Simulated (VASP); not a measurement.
# TaS2 in VASP: single point with PBE+D3(BJ)

Aim: the single point of TaS2 with PBE+D3(BJ).

Everything below comes from runs of VASP 6.6.1. Logs are shortened: lines on timing, memory, paths and dates and some standing lists are left out, and cuts for length are marked.

## Step 1: The cell of the first run

The cell holds a slab with vacuum, 3 atoms: a = 3.312 Å, b = 3.312 Å, c = 25.900 Å, α = 90.00°, β = 90.00°, γ = 120.00°.

## Step 2: Single point, PBE+D3(BJ)

The input, INCAR:

```
PREC = Accurate
ENCUT = 400
EDIFF = 1E-6
ISMEAR = 0
SIGMA = 0.04
LREAL = False
LASPH = True
NELM = 120
ALGO = Normal
ISIF = 2
LWAVE = False
LCHARG = True
LDIPOL = True
IDIPOL = 3
DIPOL = 0.5 0.5 0.361
GGA = PE
IVDW = 12
LELF = True
LVHAR = True
LVACPOTAV = True
NBANDS = 18
GGA_COMPAT = False
NELMDL = -8
```

The input, KPOINTS:

```
regular mesh
0
Gamma
  12 12 1
```

The input, POSCAR:

```
TaS2
1.0
    3.3117447997      0.0000000000      0.0000000000
   -1.6558723999      2.8680551274      0.0000000000
    0.0000000000      0.0000000000     25.9000000000
S Ta
2 1
Direct
    0.6666666667      0.3333333333      0.3006683845
    0.6666666667      0.3333333333      0.4215652826
    0.3333333333      0.6666666667      0.3612132219
```

Potentials or basis: VASP PAW PBE potentials, release 64 (S, Ta_pv).

On the command line:

```bash
> cat potpaw_PBE.64/S/POTCAR potpaw_PBE.64/Ta_pv/POTCAR > POTCAR
> mpirun -np 1 vasp_std > vasp.out
```

OUTCAR:

```text
PREC = Accurate
   ENCUT = 400
   EDIFF = 1E-6
   ISMEAR = 0
   LREAL = False
   LASPH = True
   NELM = 120
   ISIF = 2
   GGA = PE
   IVDW = 12
   NELMDL = -8
 IVDW          = 12

 ion  position               nearest neighbor table
   1  0.667  0.333  0.301-   3 2.47   3 2.47   3 2.47
   2  0.667  0.333  0.422-   3 2.47   3 2.47   3 2.47
   3  0.333  0.667  0.361-   2 2.47   2 2.47   2 2.47   1 2.47   1 2.47   1 2.47

  LATTYP: Found a hexagonal cell.
 ALAT       =     3.3117447997
 C/A-ratio  =     7.8206509156

  Lattice vectors:

 A1 = (   3.3117447997,   0.0000000000,   0.0000000000)
 A2 = (  -1.6558723999,   2.8680551274,   0.0000000000)
 A3 = (   0.0000000000,   0.0000000000,  25.9000000000)

Analysis of symmetry for initial positions (statically):
=====================================================================
 Subroutine PRICEL returns:
 Original cell was already a primitive cell.

 Routine SETGRP: Setting up the symmetry group for a
 hexagonal supercell.

 Subroutine GETGRP returns: Found  6 space group operations
 (whereof  6 operations were pure point group operations)
 out of a pool of 24 trial point group operations.

The static configuration has the point symmetry C_3v.

Analysis of symmetry for dynamics (positions and initial velocities):
=====================================================================
 Subroutine PRICEL returns:
 Original cell was already a primitive cell.

 Routine SETGRP: Setting up the symmetry group for a
 hexagonal supercell.

 Subroutine GETGRP returns: Found  6 space group operations
 (whereof  6 operations were pure point group operations)
 out of a pool of 24 trial point group operations.

The dynamic configuration has the point symmetry C_3v.

 Subroutine INISYM returns: Found  6 space group operations
 (whereof  6 operations are pure point group operations),
 and found     1 'primitive' translations

----------------------------------------------------------------------------------------

                                     Primitive cell

  volume of cell :     246.0051

  direct lattice vectors                    reciprocal lattice vectors
     3.311744800  0.000000000  0.000000000     0.301955634  0.174334166  0.000000000
    -1.655872400  2.868055127  0.000000000     0.000000000  0.348668333  0.000000000
     0.000000000  0.000000000 25.900000000     0.000000000  0.000000000  0.038610039

  length of vectors
     3.311744800  3.311744800 25.900000000     0.348668333  0.348668333  0.038610039

  position of ions in fractional coordinates (direct lattice)
     0.666666667  0.333333333  0.300668384
     0.666666667  0.333333333  0.421565283
     0.333333333  0.666666667  0.361213222

  ion indices of the primitive-cell ions
   primitive index   ion index
                 1           1
                 2           2
                 3           3

----------------------------------------------------------------------------------------

 KPOINTS: regular mesh

Automatic generation of k-mesh.
 Grid dimensions read from file:
 generate k-points for:   12   12    1

 Generating k-lattice:

  Cartesian coordinates                     Fractional coordinates (reciprocal lattice)
     0.025162969  0.014527847  0.000000000     0.083333333  0.000000000  0.000000000
     0.000000000  0.029055694  0.000000000     0.000000000  0.083333333  0.000000000
     0.000000000  0.000000000  0.038610039     0.000000000  0.000000000  1.000000000

  Length of vectors
     0.029055694  0.029055694  0.038610039

  Shift w.r.t. Gamma in fractional coordinates (k-lattice)
     0.000000000  0.000000000  0.000000000

 Subroutine IBZKPT returns following result:
 ===========================================

 Found     19 irreducible k-points:

 Following reciprocal coordinates:
            Coordinates               Weight
  0.000000  0.000000  0.000000      1.000000
  0.083333  0.000000  0.000000      6.000000
  0.166667  0.000000  0.000000      6.000000
  0.250000  0.000000  0.000000      6.000000
  0.333333  0.000000  0.000000      6.000000
  0.416667  0.000000  0.000000      6.000000
[... 11 lines left out ...]
  0.333333  0.250000  0.000000     12.000000
  0.333333  0.333333  0.000000      2.000000
   k-points           NKPTS =     19   k-points in BZ     NKDIM =     19   number of bands    NBANDS=     18
   number of dos      NEDOS =    301   number of ions     NIONS =      3
   total plane-waves  NPLWV = 103680
   dimension x,y,z NGX =    24 NGY =   24 NGZ =  180
   dimension x,y,z NGXF=    48 NGYF=   48 NGZF=  360
   ions per type =               2   1
   NGX,Y,Z   is equivalent  to a cutoff of  12.05, 12.05, 11.55 a.u.
   NGXF,Y,Z  is equivalent  to a cutoff of  24.10, 24.10, 23.11 a.u.
 SYSTEM =  unknown system
   PREC   = accura    normal or accurate (medium, high low for compatibility)
   ISTART =      0    job   : 0-new  1-cont  2-samecut
   ICHARG =      2    charge: 1-file 2-atom 10-const
   ISPIN  =      1    spin polarized calculation?
   LNONCOLLINEAR =      F non collinear calculations
   LSORBIT =      F    spin-orbit coupling
   LASPH  =      T    aspherical Exc in radial PAW
   ENCUT  =  400.0 eV  29.40 Ry    5.42 a.u.   5.40  5.40 42.24*2*pi/ulx,y,z
   NELM   =    120;   NELMIN=  2; NELMDL= -8     # of ELM steps
   EDIFF  = 0.1E-05   stopping-criterion for ELM
   LREAL  =      F    real-space projection
   EDIFFG = 0.1E-04   stopping-criterion for IOM
   NSW    =      0    number of steps for IOM
   IBRION =     -1    ionic relax: 0-MD 1-quasi-New 2-CG
   NFREE  =      0    steps in history (QN), initial steepest desc. (CG)
   ISIF   =      2    stress and relaxation
   ISYM   =      2    0-nonsym 1-usesym 2-fastsym
   POTIM  = 0.5000    time-step for ionic-motion
   TEBEG  =    0.0;   TEEND  =   0.0 temperature during run
   PSTRESS=    0.0 pullay stress
   NELECT =      23.0000    total number of electrons
   NUPDOWN=      -1.0000    fix difference up-down
   EMIN   =  10.00;   EMAX   =-10.00  energy-range for DOS
   EFERMI =   0.00;   METHOD = LEGACY
   ISMEAR =     0;   SIGMA  =   0.04  broadening in eV -4-tet -1-fermi 0-gaus
   EFERMI_NEDOS =   21; number of points for ismear=-14 and -15
   IALGO  =     38    algorithm
   IMIX   =      4    mixing-type and parameters
     AMIX     =   0.40;   BMIX     =  1.00
     AMIX_MAG =   1.60;   BMIX_MAG =  1.00
  volume/ion in A,a.u.               =      82.00       553.37
  Fermi-wavevector in a.u.,A,eV,Ry     =   0.743024  1.404111  7.511564  0.552084
  Thomas-Fermi vector in A             =   1.838041
   LORBIT       =      0    0 simple, 1 ext, 2 COOP (PROOUT), +10 PAW based schemes
   GGA     = PE    functional components
   LHFCALC =     F    Hartree Fock is set to
   AEXX    =    0.0000 exact exchange contribution
   IVDW    =    12    specifies the selected vdW correction
   LEPSILON=     F    determine dielectric tensor
   LRPA    =     F    only Hartree local field effects (RPA)
 non-spin polarized calculation
 Gauss-broadening in eV      SIGMA  =   0.04
  energy-cutoff  :      400.00
  volume of cell :      246.01
 maximum number of plane-waves:      4549
 NGX is ok and might be reduce to    24
   NGX = 11   NGY = 11   NGZ = 85

 number of electron      22.9999995 magnetization

 dipolmoment           0.000000      0.000000     -0.000607 electrons x Angstroem

 Free energy of the ion-electron system (eV)
  ---------------------------------------------------
  ext. energy  EPLUGINS =         0.00000000
  ---------------------------------------------------
  free energy    TOTEN  =       -23.20905667 eV

  energy without entropy =      -23.20759047  energy(sigma->0) =      -23.20832357

 E-fermi :  -3.3962     XC(G=0):  -2.8638

 val. band max:       -3.4529955018   @ k =   0.1667   0.1667   0.0000
 cond. band min:      -3.3920274823   @ k =   0.2500   0.0000   0.0000
 fundamental gap:      0.0609680195
 Fermi energy:        -3.3961929988

 k-point     1 :       0.0000    0.0000    0.0000
  band No.  band energies     occupation
      1     -37.9029      2.00000
      2     -37.7829      2.00000
      3     -37.7829      2.00000
      4     -17.4644      2.00000
      5     -15.8966      2.00000
      6      -9.0319      2.00000
[... 10 lines left out ...]
     17       1.3307      0.00000
     18       2.1976      0.00000

 k-point     2 :       0.0833    0.0000    0.0000
  band No.  band energies     occupation
      1     -37.8988      2.00000
      2     -37.8048      2.00000
      3     -37.7879      2.00000
      4     -17.3642      2.00000
      5     -15.8663      2.00000
      6      -8.9100      2.00000
[... 10 lines left out ...]
     17       1.7677      0.00000
     18       2.3282      0.00000

 k-point     3 :       0.1667    0.0000    0.0000
  band No.  band energies     occupation
      1     -37.8876      2.00000
      2     -37.8641      2.00000
      3     -37.8016      2.00000
      4     -17.0811      2.00000
      5     -15.7805      2.00000
      6      -8.5787      2.00000
[... 10 lines left out ...]
     17       2.4911      0.00000
     18       2.6994      0.00000

 k-point     4 :       0.2500    0.0000    0.0000
  band No.  band energies     occupation
      1     -37.9440      2.00000
      2     -37.8722      2.00000
      3     -37.8201      2.00000
      4     -16.6666      2.00000
      5     -15.6559      2.00000
      6      -8.2316      2.00000
[... 270 lines left out ...]
      4     -15.7080      2.00000
      5     -15.3548      2.00000
      6      -8.4409      2.00000
[... 10 lines left out ...]
     17       3.7621      0.00000
     18       4.7176      0.00000

 k-point    18 :       0.3333    0.2500    0.0000
  band No.  band energies     occupation
      1     -38.0460      2.00000
      2     -37.9488      2.00000
      3     -37.8357      2.00000
      4     -15.5082      2.00000
      5     -15.2880      2.00000
      6      -8.3974      2.00000
[... 10 lines left out ...]
     17       3.3475      0.00000
     18       4.5484      0.00000

 k-point    19 :       0.3333    0.3333    0.0000
  band No.  band energies     occupation
      1     -38.0224      2.00000
      2     -37.9856      2.00000
      3     -37.8336      2.00000
      4     -15.4357      2.00000
      5     -15.2597      2.00000
      6      -8.3924      2.00000
[... 10 lines left out ...]
     17       3.6782      0.00000
     18       3.9013      0.00000

------------------------ aborting loop because EDIFF is reached ----------------------------------------

 Edisp (eV)   -0.86580

 E8    (eV) :    -0.3948

  FORCE on cell =-STRESS in cart. coord.  units (eV):
  Direction    XX          YY          ZZ          XY          YZ          ZX
  --------------------------------------------------------------------------------------
  -------------------------------------------------------------------------------------
  Total      -0.00460    -0.00460     0.11548     0.00000     0.00000     0.00000
  in kB      -0.02994    -0.02994     0.75208     0.00000     0.00000     0.00000
  external pressure =        0.23 kB  Pullay stress =        0.00 kB

 VOLUME and BASIS-vectors are now :
 -----------------------------------------------------------------------------
  energy-cutoff  :      400.00
  volume of cell :      246.01
      direct lattice vectors                 reciprocal lattice vectors
     3.311744800  0.000000000  0.000000000     0.301955634  0.174334166  0.000000000
    -1.655872400  2.868055127  0.000000000     0.000000000  0.348668333  0.000000000
     0.000000000  0.000000000 25.900000000     0.000000000  0.000000000  0.038610039

 POSITION                                       TOTAL-FORCE (eV/Angst)
 -----------------------------------------------------------------------------------
      1.65587      0.95602      7.78731        -0.000000      0.000000     -0.015522
      1.65587      0.95602     10.91854         0.000000      0.000000      0.074629
     -0.00000      1.91204      9.35542         0.000000     -0.000000     -0.059107
 -----------------------------------------------------------------------------------
    total drift:                               -0.000000      0.000000     -0.000052

  FREE ENERGIE OF THE ION-ELECTRON SYSTEM (eV)
  ---------------------------------------------------
  free  energy   TOTEN  =       -24.0748524985 eV

  energy  without entropy=      -24.0733863014  energy(sigma->0) =      -24.07411940

 vacuum level on the upper side and lower side of the slab         2.488         2.500
```

Wall time 2.4 min (1 thread of Intel Xeon 8481C, shared host); peak memory 0.33 GiB.

Results:

```
Free energy                : -24.0749 eV
Largest force              : 0.075 eV/Å
Band gap on the k mesh     : zero (an odd number of electrons rules out a gap without spin polarisation)
Dispersion energy per atom : -0.289 eV
```

Forces on the atoms (eV/Å):
```
S    0.000  0.000 -0.016
S    0.000  0.000  0.075
Ta   0.000  0.000 -0.059
```

Caveat: spin-orbit coupling is left out, which moves the levels of the heavy elements; an odd number of electrons without spin polarisation forces a metal; a magnetic or distorted state may lie lower.

The gap in the log of VASP goes by the Fermi energy; the results here count the filled bands.